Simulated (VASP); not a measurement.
# V (Im-3m) in VASP: single point with r2SCAN

Aim: the single point of V with r2SCAN.

All numbers are computed with VASP 6.6.1; they aren't measurements. Logs are shortened: lines on timing, memory, paths and dates and some standing lists are left out, and cuts for length are marked.

## 1. The cell of the first run

The structure is cubic, space group Im-3m (No. 229). Conventional cell: a = 2.984 Å, b = 2.984 Å, c = 2.984 Å, α = 90.00°, β = 90.00°, γ = 90.00°. V (site symmetry m-3m) has 14 V at 2.58 to 2.98 Å within 3.4 Å.

## 2. Single point, r2SCAN

File POSCAR:

```
V
1.0
   -1.4921253618      1.4921253618      1.4921253618
    1.4921253618     -1.4921253618      1.4921253618
    1.4921253618      1.4921253618     -1.4921253618
V
1
Direct
    0.0000000000      0.0000000000      0.0000000000
```

File INCAR.step1:

```
SYSTEM = V
ALGO = Normal ; EDIFF = 1E-5
ENCUT = 550 ; GGA = PE
GGA_COMPAT = .FALSE. ; ISMEAR = 0
LASPH = .TRUE. ; LCHARG = .FALSE.
LREAL = .FALSE. ; LWAVE = .TRUE.
NBANDS = 12 ; NELM = 120
PREC = Accurate ; SIGMA = 0.1
```

File INCAR.step2:

```
SYSTEM = V
ALGO = Normal ; EDIFF = 1E-6
ENCUT = 550 ; GGA_COMPAT = .FALSE.
ISIF = 2 ; ISMEAR = 0
ISTART = 1 ; LASPH = .TRUE.
LCHARG = .FALSE. ; LMIXTAU = .TRUE.
LREAL = .FALSE. ; LWAVE = .FALSE.
METAGGA = R2SCAN ; NBANDS = 12
NELM = 120 ; PREC = Accurate
SIGMA = 0.1
```

File KPOINTS:

```
k-points
0
G
  20 20 20
  0 0 0
```

Potentials or basis: VASP PAW PBE potentials, release 64 (V_sv).

Launch:

```bash
$ cat potpaw_PBE.64/V_sv/POTCAR > POTCAR
$ cp INCAR.step1 INCAR
$ mpirun -np 1 vasp_std > vasp.out
$ cp INCAR.step2 INCAR
$ mpirun -np 1 vasp_std > vasp.out
```

OUTCAR:

```text
SYSTEM = V
   EDIFF = 1E-6
   ENCUT = 550
   ISIF = 2
   ISMEAR = 0
   ISTART = 1
   LASPH = .TRUE.
   LREAL = .FALSE.
   METAGGA = R2SCAN
   NELM = 120
   PREC = Accurate

 ion  position               nearest neighbor table
   1  0.000  0.000  0.000-

  LATTYP: Found a body centered cubic cell.
 ALAT       =     2.9842507236

  Lattice vectors:

 A1 = (  -1.4921253618,   1.4921253618,   1.4921253618)
 A2 = (   1.4921253618,  -1.4921253618,   1.4921253618)
 A3 = (   1.4921253618,   1.4921253618,  -1.4921253618)

Analysis of symmetry for initial positions (statically):
=====================================================================
 Subroutine PRICEL returns:
 Original cell was already a primitive cell.

 Routine SETGRP: Setting up the symmetry group for a
 body centered cubic supercell.

 Subroutine GETGRP returns: Found 48 space group operations
 (whereof 48 operations were pure point group operations)
 out of a pool of 48 trial point group operations.

The static configuration has the point symmetry O_h .

Analysis of symmetry for dynamics (positions and initial velocities):
=====================================================================
 Subroutine PRICEL returns:
 Original cell was already a primitive cell.

 Routine SETGRP: Setting up the symmetry group for a
 body centered cubic supercell.

 Subroutine GETGRP returns: Found 48 space group operations
 (whereof 48 operations were pure point group operations)
 out of a pool of 48 trial point group operations.

The dynamic configuration has the point symmetry O_h .

 Subroutine INISYM returns: Found 48 space group operations
 (whereof 48 operations are pure point group operations),
 and found     1 'primitive' translations

----------------------------------------------------------------------------------------

                                     Primitive cell

  volume of cell :      13.2885

  direct lattice vectors                    reciprocal lattice vectors
    -1.492125362  1.492125362  1.492125362     0.000000000  0.335092488  0.335092488
     1.492125362 -1.492125362  1.492125362     0.335092488  0.000000000  0.335092488
     1.492125362  1.492125362 -1.492125362     0.335092488  0.335092488  0.000000000

  length of vectors
     2.584436938  2.584436938  2.584436938     0.473892341  0.473892341  0.473892341

  position of ions in fractional coordinates (direct lattice)
     0.000000000  0.000000000  0.000000000

  ion indices of the primitive-cell ions
   primitive index   ion index
                 1           1

----------------------------------------------------------------------------------------

 KPOINTS: k-points

Automatic generation of k-mesh.
 Grid dimensions read from file:
 generate k-points for:   20   20   20

 Generating k-lattice:

  Cartesian coordinates                     Fractional coordinates (reciprocal lattice)
     0.000000000  0.016754624  0.016754624     0.050000000  0.000000000  0.000000000
     0.016754624  0.000000000  0.016754624     0.000000000  0.050000000  0.000000000
     0.016754624  0.016754624  0.000000000     0.000000000  0.000000000  0.050000000

  Length of vectors
     0.023694617  0.023694617  0.023694617

  Shift w.r.t. Gamma in fractional coordinates (k-lattice)
     0.000000000  0.000000000  0.000000000

 Subroutine IBZKPT returns following result:
 ===========================================

 Found    256 irreducible k-points:

 Following reciprocal coordinates:
            Coordinates               Weight
  0.000000  0.000000  0.000000      1.000000
  0.050000  0.000000  0.000000     12.000000
  0.100000  0.000000  0.000000     12.000000
  0.150000  0.000000  0.000000     12.000000
  0.200000  0.000000  0.000000     12.000000
  0.250000  0.000000  0.000000     12.000000
[... 16 lines left out ...]
  0.200000  0.100000 -0.000000     48.000000
  0.250000  0.100000 -0.000000     48.000000
 [... further k-points ...]
   k-points           NKPTS =    256   k-points in BZ     NKDIM =    256   number of bands    NBANDS=     12
   number of dos      NEDOS =    301   number of ions     NIONS =      1
   total plane-waves  NPLWV =   8000
   dimension x,y,z NGX =    20 NGY =   20 NGZ =   20
   dimension x,y,z NGXF=    40 NGYF=   40 NGZF=   40
   ions per type =               1
   NGX,Y,Z   is equivalent  to a cutoff of  12.87, 12.87, 12.87 a.u.
   NGXF,Y,Z  is equivalent  to a cutoff of  25.73, 25.73, 25.73 a.u.
 SYSTEM =  V
   PREC   = accura    normal or accurate (medium, high low for compatibility)
   ISTART =      1    job   : 0-new  1-cont  2-samecut
   ICHARG =      0    charge: 1-file 2-atom 10-const
   ISPIN  =      1    spin polarized calculation?
   LNONCOLLINEAR =      F non collinear calculations
   LSORBIT =      F    spin-orbit coupling
   LASPH  =      T    aspherical Exc in radial PAW
   ENCUT  =  550.0 eV  40.42 Ry    6.36 a.u.   4.94  4.94  4.94*2*pi/ulx,y,z
   NELM   =    120;   NELMIN=  2; NELMDL=  0     # of ELM steps
   EDIFF  = 0.1E-05   stopping-criterion for ELM
   LREAL  =      F    real-space projection
   EDIFFG = 0.1E-04   stopping-criterion for IOM
   NSW    =      0    number of steps for IOM
   IBRION =     -1    ionic relax: 0-MD 1-quasi-New 2-CG
   NFREE  =      0    steps in history (QN), initial steepest desc. (CG)
   ISIF   =      2    stress and relaxation
   ISYM   =      2    0-nonsym 1-usesym 2-fastsym
   POTIM  = 0.5000    time-step for ionic-motion
   TEBEG  =    0.0;   TEEND  =   0.0 temperature during run
   PSTRESS=    0.0 pullay stress
   NELECT =      13.0000    total number of electrons
   NUPDOWN=      -1.0000    fix difference up-down
   EMIN   =  10.00;   EMAX   =-10.00  energy-range for DOS
   EFERMI =   0.00;   METHOD = LEGACY
   ISMEAR =     0;   SIGMA  =   0.10  broadening in eV -4-tet -1-fermi 0-gaus
   EFERMI_NEDOS =   21; number of points for ismear=-14 and -15
   IALGO  =     38    algorithm
   IMIX   =      4    mixing-type and parameters
     AMIX     =   0.40;   BMIX     =  1.00
     AMIX_MAG =   1.60;   BMIX_MAG =  1.00
  volume/ion in A,a.u.               =      13.29        89.68
  Fermi-wavevector in a.u.,A,eV,Ry     =   1.625164  3.071115 35.935155  2.641159
  Thomas-Fermi vector in A             =   2.718332
   LORBIT       =      0    0 simple, 1 ext, 2 COOP (PROOUT), +10 PAW based schemes
   METAGGA = R2SCAN    functional components
   LHFCALC =     F    Hartree Fock is set to
   AEXX    =    0.0000 exact exchange contribution
   IVDW    =     0    specifies the selected vdW correction
   LEPSILON=     F    determine dielectric tensor
   LRPA    =     F    only Hartree local field effects (RPA)
 non-spin polarized calculation
 Gauss-broadening in eV      SIGMA  =   0.10
  energy-cutoff  :      550.00
  volume of cell :       13.29
 maximum number of plane-waves:       403
   NGX =  9   NGY =  9   NGZ =  9

 number of electron      12.9999991 magnetization

 Free energy of the ion-electron system (eV)
  ---------------------------------------------------
  ext. energy  EPLUGINS =         0.00000000
  ---------------------------------------------------
  free energy    TOTEN  =       -14.13372768 eV

  energy without entropy =      -14.12561456  energy(sigma->0) =      -14.12967112

 E-fermi :   9.8312     XC(G=0): -14.1491

 val. band max:        9.8277691488   @ k =  -0.1500   0.2500   0.0500
 cond. band min:       9.8347864740   @ k =  -0.3500   0.4000   0.1500
 fundamental gap:      0.0070173252
 Fermi energy:         9.8311761368

 k-point     1 :       0.0000    0.0000    0.0000
  band No.  band energies     occupation
      1     -56.4711      2.00000
      2     -28.5988      2.00000
      3     -28.5988      2.00000
      4     -28.5988      2.00000
      5       2.7424      2.00000
      6      10.3189      0.00000
      7      10.3189      0.00000
      8      10.3189      0.00000
      9      12.5341      0.00000
     10      12.5341      0.00000
     11      31.1810      0.00000
     12      31.1810      0.00000

 k-point     2 :       0.0500    0.0000    0.0000
  band No.  band energies     occupation
      1     -56.4659      2.00000
      2     -28.6239      2.00000
      3     -28.6063      2.00000
      4     -28.5990      2.00000
      5       2.8500      2.00000
      6      10.2720      0.00000
      7      10.3085      0.00000
      8      10.3947      0.00000
      9      12.4784      0.00000
     10      12.5367      0.00000
     11      30.9937      0.00000
     12      31.1691      0.00000

 k-point     3 :       0.1000    0.0000    0.0000
  band No.  band energies     occupation
      1     -56.4506      2.00000
      2     -28.6963      2.00000
      3     -28.6281      2.00000
      4     -28.5995      2.00000
      5       3.1657      2.00000
      6      10.1380      0.00001
      7      10.2651      0.00000
      8      10.6182      0.00000
      9      12.3418      0.00000
     10      12.5460      0.00000
     11      30.4339      0.00000
     12      31.0693      0.00000

 k-point     4 :       0.1500    0.0000    0.0000
  band No.  band energies     occupation
      1     -56.4267      2.00000
      2     -28.8082      2.00000
      3     -28.6619      2.00000
      4     -28.6004      2.00000
      5       3.6670      2.00000
      6       9.9354      0.14047
      7      10.1609      0.00000
      8      10.9776      0.00000
      9      12.2018      0.00000
     10      12.5657      0.00000
     11      29.5049      0.00000
     12      30.7330      0.00000

 k-point     5 :       0.2000    0.0000    0.0000
  band No.  band energies     occupation
      1     -56.3965      2.00000
      2     -28.9473      2.00000
      3     -28.7043      2.00000
      4     -28.6016      2.00000
      5       4.3115      2.00000
      6       9.6902      1.95388
      7       9.9907      0.02404
      8      11.4530      0.00000
      9      12.1351      0.00000
     10      12.6001      0.00000
     11      28.2355      0.00000
     12      30.0884      0.00000
[... 228 lines left out ...]
      1     -56.4132      2.00000
      2     -28.8682      2.00000
      3     -28.6616      2.00000
      4     -28.6225      2.00000
      5       3.9575      2.00000
      6       9.8992      0.33618
      7       9.9783      0.03749
      8      11.2375      0.00000
      9      12.0803      0.00000
     10      12.6362      0.00000
     11      29.2168      0.00000
     12      30.2377      0.00000

 k-point    22 :       0.1500    0.1000    0.0000
  band No.  band energies     occupation
      1     -56.3845      2.00000
      2     -28.9928      2.00000
      3     -28.7028      2.00000
      4     -28.6299      2.00000
      5       4.5863      2.00000
      6       9.6747      1.97309
      7       9.7806      1.52551
      8      11.7348      0.00000
      9      11.9973      0.00000
     10      12.7109      0.00000
     11      28.1752      0.00000
     12      29.3837      0.00000

 k-point    23 :       0.2000    0.1000   -0.0000
  band No.  band energies     occupation
      1     -56.3524      2.00000
      2     -29.1271      2.00000
      3     -28.7546      2.00000
      4     -28.6338      2.00000
      5       5.2898      2.00000
      6       9.4131      2.00000
      7       9.6023      1.99879
      8      12.0046      0.00000
      9      12.3246      0.00000
     10      12.7921      0.00000
     11      26.7705      0.00000
     12      28.5172      0.00000

 k-point    24 :       0.2500    0.1000   -0.0000
  band No.  band energies     occupation
      1     -56.3202      2.00000
      2     -29.2586      2.00000
      3     -28.8083      2.00000
      4     -28.6366      2.00000
      5       5.9533      2.00000
      6       9.1671      2.00000
      7       9.5312      1.99998
      8      12.1024      0.00000
      9      12.8178      0.00000
     10      13.0142      0.00000
     11      25.1583      0.00000
     12      27.7189      0.00000

 [... further k-points ...]

------------------------ aborting loop because EDIFF is reached ----------------------------------------

  FORCE on cell =-STRESS in cart. coord.  units (eV):
  Direction    XX          YY          ZZ          XY          YZ          ZX
  --------------------------------------------------------------------------------------
  -------------------------------------------------------------------------------------
  Total        0.0258731      0.0258731      0.0258731      0.0000000     -0.0000000      0.0000000
  in kB        3.1194893      3.1194893      3.1194893      0.0000000     -0.0000000      0.0000000
  external PRESSURE =       3.1194893 kB  Pullay stress =       0.0000000 kB

 VOLUME and BASIS-vectors are now :
 -----------------------------------------------------------------------------
  energy-cutoff  :      550.00
  volume of cell :       13.29
      direct lattice vectors                 reciprocal lattice vectors
    -1.492125362  1.492125362  1.492125362     0.000000000  0.335092488  0.335092488
     1.492125362 -1.492125362  1.492125362     0.335092488  0.000000000  0.335092488
     1.492125362  1.492125362 -1.492125362     0.335092488  0.335092488  0.000000000

 POSITION                                       TOTAL-FORCE (eV/Angst)
 -----------------------------------------------------------------------------------
      0.00000      0.00000      0.00000        -0.000000     -0.000000     -0.000000
 -----------------------------------------------------------------------------------
    total drift:                                0.000000     -0.000000      0.000000

  FREE ENERGIE OF THE ION-ELECTRON SYSTEM (eV)
  ---------------------------------------------------
  free  energy   TOTEN  =       -14.1337276770 eV

  energy  without entropy=      -14.1256145558  energy(sigma->0) =      -14.12967112
```

Wall time 94 s (1 thread of Intel Xeon 8481C, shared host); peak memory 0.16 GiB.

What came out:

- Free energy: -14.1337 eV
- Pressure: 0.3 GPa
- Band gap on the k mesh: zero (an odd number of electrons rules out a gap without spin polarisation)

Levels at points of the mesh, in eV from the Fermi level:
| k point | band 4 | band 5 | band 6 | band 7 | band 8 | band 9 | band 10 | band 11 |
| --- | --- | --- | --- | --- | --- | --- | --- | --- |
| (0.00, 0.00, 0.00) | -38.43 | -7.09 | 0.49 | 0.49 | 0.49 | 2.70 | 2.70 | 21.35 |
| (0.50, 0.00, 0.00) | -38.44 | -3.39 | -1.17 | 1.56 | 2.68 | 3.09 | 4.36 | 10.78 |
| (0.50, 0.50, 0.50) | -39.09 | -3.17 | -3.17 | 3.95 | 3.95 | 3.95 | 10.77 | 10.77 |

Caveat: the PAW data sets were made with another functional, which shifts forces and pressure a little.
